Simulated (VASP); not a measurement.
# Si48C47 (a cell with a defect) in VASP: further runs

The runs below take Si48C47 (a cell with a defect) through single point, with PBEsol.

All numbers are computed with VASP 6.6.1; they aren't measurements. Logs are shortened: lines on timing, memory, paths and dates and some standing lists are left out, and cuts for length are marked.

### 1 The cell of the first run

The cell holds a defect, 95 atoms: a = 9.234 Å, b = 10.663 Å, c = 10.076 Å, α = 90.00°, β = 90.00°, γ = 90.00°.

### 2 Single point, PBEsol

Input file INCAR:

```
PREC = Accurate ; ENCUT = 520
EDIFF = 1E-6 ; ISMEAR = -1
SIGMA = 0.05 ; LREAL = Auto
LASPH = True ; NELM = 120
ALGO = Normal ; ISIF = 2
LWAVE = False ; LCHARG = False
GGA = PS ; NELECT = 378.0
NBANDS = 243 ; GGA_COMPAT = False
```

Input file KPOINTS:

```
Automatic mesh
0
Gamma
  1 1 1
```

Input file POSCAR:

```
Si48C47
1.0
    9.2342040000      0.0000000000      0.0000000000
    0.0000000000     10.6627400000      0.0000000000
    0.0000000000      0.0000000000     10.0759470000
Si C
48 47
Direct
    0.0003420000      0.9993600000      0.5006010000
    0.3336720000      0.9988160000      0.5008950000
    0.1657170000      0.2491230000      0.5015040000
    0.9995790000      0.5014540000      0.5011460000
    0.6663730000      0.9989720000      0.5008740000
    0.5004630000      0.2403220000      0.5039010000
    0.3242190000      0.5047330000      0.5036630000
    0.1658740000      0.7502080000      0.5007500000
    0.8349560000      0.2486250000      0.5012200000
    0.6759610000      0.5041950000      0.5033360000
    0.5001220000      0.7511500000      0.5012980000
    0.8342330000      0.7505900000      0.5008780000
    0.0003030000      0.1658510000      0.2498080000
    0.3321770000      0.1660140000      0.2492580000
    0.1656420000      0.4159090000      0.2491200000
    0.0000500000      0.6669000000      0.2495320000
    0.6682750000      0.1659490000      0.2491600000
    0.5001350000      0.4167220000      0.2381310000
    0.3335510000      0.6681070000      0.2491530000
    0.1667030000      0.9165770000      0.2495760000
    0.8347380000      0.4155320000      0.2487690000
    0.6666650000      0.6681270000      0.2491950000
    0.5000920000      0.9170930000      0.2497700000
    0.8335000000      0.9167590000      0.2496290000
    0.1662280000      0.0828690000      0.7507770000
    0.0000020000      0.3328060000      0.7507940000
    0.4999960000      0.0820130000      0.7506370000
    0.3320940000      0.3325330000      0.7508910000
    0.1656720000      0.5839820000      0.7502930000
    0.0000220000      0.8334320000      0.7506280000
    0.8337910000      0.0827990000      0.7506520000
    0.6680500000      0.3324490000      0.7508840000
    0.4999430000      0.5846510000      0.7507540000
    0.3331880000      0.8335890000      0.7506770000
    0.8341260000      0.5840360000      0.7505140000
    0.6667200000      0.8336160000      0.7507570000
    0.0000030000      0.9996620000      0.0000800000
    0.3328720000      0.9999760000      0.0000300000
    0.1662050000      0.2493440000      0.9999170000
    0.0000480000      0.4993530000      0.9997120000
    0.6671410000      0.9999640000      0.9999870000
    0.5001170000      0.2501950000      0.9987550000
    0.3335580000      0.4997790000      0.9984660000
    0.1667600000      0.7503500000      0.9998020000
    0.8340050000      0.2492270000      0.9997680000
    0.6663170000      0.4997500000      0.9988060000
    0.5000320000      0.7507630000      0.9998410000
    0.8332840000      0.7504220000      0.0000450000
    0.0001920000      0.9996620000      0.1875230000
    0.3335410000      0.0001240000      0.1875390000
    0.1667130000      0.2499200000      0.1875530000
    0.0003090000      0.5000480000      0.1873410000
    0.6667400000      0.0000470000      0.1874750000
    0.5003270000      0.2497320000      0.1894740000
    0.3331400000      0.5002290000      0.1892260000
    0.1668690000      0.7497840000      0.1873770000
    0.8339090000      0.2496550000      0.1872830000
    0.6673280000      0.5002350000      0.1894720000
    0.5001200000      0.7503320000      0.1873930000
    0.8334140000      0.7498790000      0.1875460000
    0.9999850000      0.9996400000      0.6875240000
    0.3332200000      0.0002610000      0.6876300000
    0.1664650000      0.2497420000      0.6878370000
    0.9997880000      0.4996400000      0.6875760000
    0.6665840000      0.0002560000      0.6876100000
    0.5000140000      0.2515250000      0.6873250000
    0.3349070000      0.4990220000      0.6871650000
    0.1668310000      0.7498070000      0.6874640000
    0.8335320000      0.2496790000      0.6876780000
    0.6649890000      0.4989230000      0.6871030000
    0.4999340000      0.7502610000      0.6877760000
    0.8329800000      0.7498260000      0.6876140000
    0.0006260000      0.1660720000      0.4380500000
    0.3332410000      0.1681740000      0.4374040000
    0.1677290000      0.4159560000      0.4377170000
    0.9999630000      0.6665900000      0.4378620000
    0.6673180000      0.1680740000      0.4372920000
    0.3353190000      0.6659370000      0.4372990000
    0.1674000000      0.9162580000      0.4378150000
    0.8328830000      0.4145290000      0.4367780000
    0.6651160000      0.6660650000      0.4373950000
    0.5000690000      0.9168030000      0.4379900000
    0.8329290000      0.9170680000      0.4378200000
    0.1665430000      0.0831400000      0.9383020000
    0.0001000000      0.3330910000      0.9381620000
    0.4999870000      0.0837560000      0.9386560000
    0.3333640000      0.3332000000      0.9383650000
    0.1670150000      0.5830450000      0.9380600000
    0.0000330000      0.8329590000      0.9381800000
    0.8334670000      0.0830630000      0.9381330000
    0.6669010000      0.3332100000      0.9383780000
    0.5000500000      0.5833650000      0.9382720000
    0.3333940000      0.8334450000      0.9381560000
    0.8329790000      0.5830080000      0.9387290000
    0.6666840000      0.8334260000      0.9382320000
```

Potentials or basis: VASP PAW PBE potentials, release 64 (Si, C).

Launch:

```console
$ cat potpaw_PBE.64/Si/POTCAR potpaw_PBE.64/C/POTCAR > POTCAR
$ mpirun -np 1 vasp_gam > vasp.out
```

OUTCAR:

```text
PREC = Accurate
   ENCUT = 520
   EDIFF = 1E-6
   ISMEAR = -1
   LREAL = Auto
   LASPH = True
   NELM = 120
   ISIF = 2
   GGA = PS
   NELECT = 378.0

 ion  position               nearest neighbor table
   1  0.000  0.999  0.501-  61 1.88  73 1.89  83 1.89  79 1.89  12 3.06   8 3.07   9 3.07   3 3.07
                             2 3.08  30 3.08  25 3.08  31 3.08   5 3.08  20 3.09  13 3.09  24 3.09
   2  0.334  0.999  0.501-  82 1.88  79 1.88  62 1.88  74 1.92   6 3.00  11 3.06   8 3.07  34 3.07
                             5 3.07   1 3.08  27 3.08  23 3.09   3 3.09  25 3.09  20 3.09  14 3.10
   3  0.166  0.249  0.502-  73 1.88  63 1.88  74 1.89  75 1.89   9 3.05   1 3.07  26 3.07  25 3.07
                            28 3.08   2 3.09  13 3.09   6 3.09   7 3.09   4 3.10  14 3.10  15 3.10
   4  1.000  0.501  0.501-  76 1.87  64 1.88  80 1.91  75 1.91  10 2.99   7 3.00  12 3.06   8 3.06
                            35 3.07  29 3.07  16 3.09  26 3.09   9 3.09   3 3.10  21 3.10  15 3.10
   5  0.666  0.999  0.501-  82 1.88  83 1.88  65 1.88  77 1.91   6 3.00  11 3.06  12 3.07   2 3.07
                            36 3.07  27 3.08   9 3.08   1 3.08  23 3.09  31 3.09  24 3.09  17 3.10
   6  0.500  0.240  0.504-  77 1.85  74 1.85  66 1.85   5 3.00   2 3.00  27 3.01   9 3.09  32 3.09
                             3 3.09  28 3.09  17 3.10  14 3.10
   7  0.324  0.505  0.504-  78 1.85  75 1.85  67 1.85   4 3.00   8 3.00  29 3.01  11 3.09  33 3.09
                             3 3.09  28 3.10  19 3.10  15 3.10
   8  0.166  0.750  0.501-  79 1.88  68 1.88  76 1.88  78 1.91   7 3.00  12 3.06   4 3.06   1 3.07
                             2 3.07  29 3.08  30 3.08  34 3.09  11 3.09  16 3.09  20 3.09  19 3.10
   9  0.835  0.249  0.501-  73 1.88  69 1.88  77 1.88  80 1.88   3 3.05   1 3.07  31 3.07  26 3.07
[... 124 lines left out ...]
  94  0.833  0.583  0.939-  46 1.88  40 1.89  48 1.89  35 1.90
  95  0.667  0.833  0.938-  47 1.88  48 1.88  41 1.88  36 1.89

  LATTYP: Found a simple orthorhombic cell.
 ALAT       =     9.2342040000
 B/A-ratio  =     1.0911549063
 C/A-ratio  =     1.1547005026

  Lattice vectors:

 A1 = (  -9.2342040000,   0.0000000000,   0.0000000000)
 A2 = (   0.0000000000,   0.0000000000,  10.0759470000)
 A3 = (   0.0000000000,  10.6627400000,   0.0000000000)

Analysis of symmetry for initial positions (statically):
=====================================================================
 Subroutine PRICEL returns:
 Original cell was already a primitive cell.

 Routine SETGRP: Setting up the symmetry group for a
 simple orthorhombic supercell.

 Subroutine GETGRP returns: Found  1 space group operations
 (whereof  1 operations were pure point group operations)
 out of a pool of  8 trial point group operations.

The static configuration has the point symmetry C_1 .

Analysis of symmetry for dynamics (positions and initial velocities):
=====================================================================
 Subroutine PRICEL returns:
 Original cell was already a primitive cell.

 Routine SETGRP: Setting up the symmetry group for a
 simple orthorhombic supercell.

 Subroutine GETGRP returns: Found  1 space group operations
 (whereof  1 operations were pure point group operations)
 out of a pool of  8 trial point group operations.

The dynamic configuration has the point symmetry C_1 .

 Subroutine INISYM returns: Found  1 space group operations
 (whereof  1 operations are pure point group operations),
 and found     1 'primitive' translations

----------------------------------------------------------------------------------------
[... 222 lines left out ...]
   dimension x,y,z NGX =    70 NGY =   80 NGZ =   80
   dimension x,y,z NGXF=   140 NGYF=  160 NGZF=  160
   ions per type =              48  47
   NGX,Y,Z   is equivalent  to a cutoff of  12.60, 12.47, 13.20 a.u.
   NGXF,Y,Z  is equivalent  to a cutoff of  25.20, 24.95, 26.40 a.u.
 SYSTEM =  unknown system
   PREC   = accura    normal or accurate (medium, high low for compatibility)
[... 17 lines left out ...]
   TEBEG  =    0.0;   TEEND  =   0.0 temperature during run
   PSTRESS=    0.0 pullay stress
   NELECT =     378.0000    total number of electrons
   NUPDOWN=      -1.0000    fix difference up-down
   EMIN   =  10.00;   EMAX   =-10.00  energy-range for DOS
   EFERMI =   0.00;   METHOD = LEGACY
   ISMEAR =    -1;   SIGMA  =   0.05  broadening in eV -4-tet -1-fermi 0-gaus
   EFERMI_NEDOS =   21; number of points for ismear=-14 and -15
   IALGO  =     38    algorithm
   IMIX   =      4    mixing-type and parameters
     AMIX     =   0.40;   BMIX     =  1.00
     AMIX_MAG =   1.60;   BMIX_MAG =  1.00
  volume/ion in A,a.u.               =      10.44        70.47
  Fermi-wavevector in a.u.,A,eV,Ry     =   1.186827  2.242778 19.164596  1.408558
  Thomas-Fermi vector in A             =   2.322991
   LORBIT       =      0    0 simple, 1 ext, 2 COOP (PROOUT), +10 PAW based schemes
   GGA     = PS    functional components
   LHFCALC =     F    Hartree Fock is set to
   AEXX    =    0.0000 exact exchange contribution
   IVDW    =     0    specifies the selected vdW correction
   LEPSILON=     F    determine dielectric tensor
   LRPA    =     F    only Hartree local field effects (RPA)
 non-spin polarized calculation
  energy-cutoff  :      520.00
  volume of cell :      992.10
 maximum number of plane-waves:     13365
 NGX is ok and might be reduce to    70

 number of electron     378.0000018 magnetization

 Free energy of the ion-electron system (eV)
  ---------------------------------------------------
  ext. energy  EPLUGINS =         0.00000000
  ---------------------------------------------------
  free energy    TOTEN  =      -765.47887045 eV

  energy without entropy =     -765.47887010  energy(sigma->0) =     -765.47887028

 E-fermi :   8.8648     XC(G=0): -11.4417

 val. band max:        8.0397887343   @ k =   0.0000   0.0000   0.0000
 cond. band min:       9.6713367130   @ k =   0.0000   0.0000   0.0000
 fundamental gap:      1.6315479787
 Fermi energy:         8.8647985258

 k-point     1 :       0.0000    0.0000    0.0000
  band No.  band energies     occupation
      1      -7.3897      2.00000
      2      -6.3610      2.00000
      3      -6.3083      2.00000
      4      -6.2262      2.00000
      5      -6.1832      2.00000
      6      -6.0204      2.00000
[... 193 lines left out ...]
    200      11.3909      0.00000
    201      11.4432      0.00000
 [bands above 201 left out]

------------------------ aborting loop because EDIFF is reached ----------------------------------------

  FORCE on cell =-STRESS in cart. coord.  units (eV):
  Direction    XX          YY          ZZ          XY          YZ          ZX
  --------------------------------------------------------------------------------------
  -------------------------------------------------------------------------------------
  Total      -11.6014139    -27.5448461    -22.4189852     -0.0141266     -0.2166750      0.0665864
  in kB      -18.7355888    -44.4832770    -36.2053187     -0.0228136     -0.3499171      0.1075331
  external PRESSURE =     -33.1413948 kB  Pullay stress =       0.0000000 kB

 VOLUME and BASIS-vectors are now :
 -----------------------------------------------------------------------------
  energy-cutoff  :      520.00
  volume of cell :      992.10
      direct lattice vectors                 reciprocal lattice vectors
     9.234204000  0.000000000  0.000000000     0.108293037  0.000000000  0.000000000
     0.000000000 10.662740000  0.000000000     0.000000000  0.093784524  0.000000000
     0.000000000  0.000000000 10.075947000     0.000000000  0.000000000  0.099246254

 POSITION                                       TOTAL-FORCE (eV/Angst)
 -----------------------------------------------------------------------------------
      0.00316     10.65592      5.04403        -0.003316     -0.043603      0.084640
      3.08120     10.65012      5.04699        -0.030219     -0.081308      0.043997
      1.53026      2.65633      5.05313         0.027468     -0.138486      0.087810
      9.23032      5.34687      5.04952         0.044917      0.202443      0.274273
      6.15342     10.65178      5.04678         0.037077     -0.101595      0.051362
      4.62138      2.56249      5.07728        -0.038554     -0.009074     -0.054842
[... 87 lines left out ...]
      7.69190      6.21646      9.45858        -0.101491     -0.138146      0.080687
      6.15630      8.88660      9.45358         0.002022     -0.094712      0.089858
 -----------------------------------------------------------------------------------
    total drift:                                0.001431     -0.027764     -0.009870

  FREE ENERGIE OF THE ION-ELECTRON SYSTEM (eV)
  ---------------------------------------------------
  free  energy   TOTEN  =      -765.4788704495 eV

  energy  without entropy=     -765.4788701032  energy(sigma->0) =     -765.47887028
```

Run time: 5.3 min. Hardware: 1 thread of Oxide Virtual Turin-like, shared host; peak memory 0.81 GiB.

Results:

* Free energy: -765.4789 eV
* Largest force: 0.344 eV/Å

Forces on the atoms (eV/Å):
```
Si  -0.003 -0.044  0.085
Si  -0.030 -0.081  0.044
Si   0.027 -0.138  0.088
Si   0.045  0.202  0.274
Si   0.037 -0.102  0.051
Si  -0.039 -0.009 -0.055
Si   0.192 -0.055  0.055
Si   0.115 -0.111  0.093
Si  -0.012 -0.180  0.135
Si  -0.154 -0.055  0.032
Si   0.003 -0.106  0.054
Si  -0.109 -0.101  0.068
Si   0.014  0.029 -0.119
Si   0.014  0.024 -0.103
Si   0.029  0.017 -0.185
Si   0.012  0.064 -0.123
Si   0.001  0.017 -0.108
Si   0.016  0.065 -0.023
Si   0.025  0.045 -0.104
Si   0.025  0.050 -0.118
Si   0.011  0.043 -0.228
Si  -0.004  0.059 -0.087
Si   0.005  0.033 -0.107
Si  -0.002  0.039 -0.117
Si  -0.005 -0.054 -0.121
Si  -0.006 -0.029 -0.111
Si  -0.014 -0.038 -0.188
Si   0.022 -0.016 -0.137
Si   0.068 -0.033 -0.149
Si  -0.016 -0.056 -0.107
Si  -0.013 -0.051 -0.121
Si  -0.039 -0.001 -0.137
Si   0.013 -0.050 -0.160
Si   0.014 -0.053 -0.118
Si  -0.082 -0.045 -0.121
Si  -0.023 -0.055 -0.120
Si   0.006  0.056  0.048
Si  -0.013  0.046  0.057
Si   0.022  0.069  0.040
Si   0.012  0.055  0.068
Si   0.018  0.046  0.055
Si   0.002  0.007 -0.028
Si  -0.040  0.103  0.014
Si   0.013  0.078  0.071
Si  -0.014  0.072  0.037
Si   0.074  0.102 -0.015
Si   0.001  0.052  0.046
Si  -0.002  0.071  0.056
C   -0.010 -0.043 -0.035
C   -0.010 -0.056 -0.041
C   -0.007 -0.026 -0.011
C   -0.034 -0.055 -0.038
C   -0.010 -0.040 -0.039
C   -0.025  0.040  0.034
C    0.083 -0.082 -0.012
C   -0.033 -0.044 -0.036
C   -0.028 -0.023  0.000
C   -0.125 -0.099 -0.026
C   -0.005 -0.050 -0.029
C    0.010 -0.033 -0.038
C    0.017  0.051 -0.032
C    0.021  0.045 -0.021
C    0.023  0.060 -0.042
C    0.005  0.010  0.015
C    0.012  0.045 -0.022
C    0.014  0.118  0.041
C    0.031  0.026  0.097
C   -0.015  0.031 -0.036
C    0.006  0.053 -0.044
C   -0.006  0.028  0.076
C    0.008  0.040 -0.022
C    0.043  0.046 -0.042
C   -0.028  0.053  0.068
C    0.043  0.084  0.121
C   -0.028 -0.141 -0.113
C   -0.013  0.166  0.055
C   -0.043  0.079  0.113
C   -0.080  0.183  0.088
C    0.121  0.202  0.048
C   -0.076  0.121  0.048
C    0.074  0.119  0.086
C    0.008  0.139  0.081
C   -0.130  0.092  0.070
C    0.007 -0.082  0.085
C   -0.004 -0.105  0.095
C    0.005  0.019  0.147
C   -0.025 -0.100  0.104
C    0.087 -0.158  0.170
C   -0.001 -0.091  0.079
C   -0.001 -0.085  0.093
C    0.014 -0.103  0.111
C   -0.005 -0.085  0.130
C   -0.007 -0.098  0.095
C   -0.101 -0.138  0.081
C    0.002 -0.095  0.090
```

Caveat: the k points lie up to 0.68 Å⁻¹ apart; the cell carries a net charge on a neutralising background, which shifts energy and pressure; the cell is charged against a uniform background, so pressure and absolute levels hang on convention; the PAW data sets were made with another functional, which shifts forces and pressure a little.

[end of part 1 of 2]
